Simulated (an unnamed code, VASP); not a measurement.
**ZnO: VASP beside the unnamed code**

```
Zn O
1.0
     3.27185    0.00000    0.00000
    -1.63593    2.83351    0.00000
     0.00000    0.00000   17.50000
Zn O
2 2
Direct
  0.33333 0.66667 0.25714
  0.00000 0.00000 0.45714
  0.66667 0.33333 0.25714
  0.33333 0.66667 0.45714
```

Alike in both runs: task single point; functional PBE; dispersion D3(BJ); k mesh 9 × 9 × 1; occupations gaussian, width 0.05 eV; no spin polarisation.

|  | VASP | unnamed code |
| --- | --- | --- |
| version | VASP 6.6.1 | unnamed code |
| potentials or method | VASP PAW PBE potentials, release 64 (Zn, O), cutoff 520 eV | scalar-relativistic, plane waves, PAW |
| valence electrons in the cell | 36 | 36 |

```tsv
	VASP	unnamed code	unnamed code less VASP
gap on the k mesh at the Fermi level (eV)	1.21	1.20	-0.009
least direct gap on the mesh (eV)	1.21	1.20	-0.009
rms of the force components (eV/Å)	0.055	0.055	+0.0003
```

How long it took:

- unnamed code: 4.6 s of wall time on 1 thread of an AMD EPYC 7R43 (Zen 3), started by `dft run input.yaml --threads 1 --pin off --max-ram 3072MiB --backend cpu --events-out ev --progress --plain --runs-dir out`.

Each run was timed once on a host shared with other jobs, which can slow it. A time includes anything else that the run computed. The unnamed code was a development build. These times show the scale of the cost.
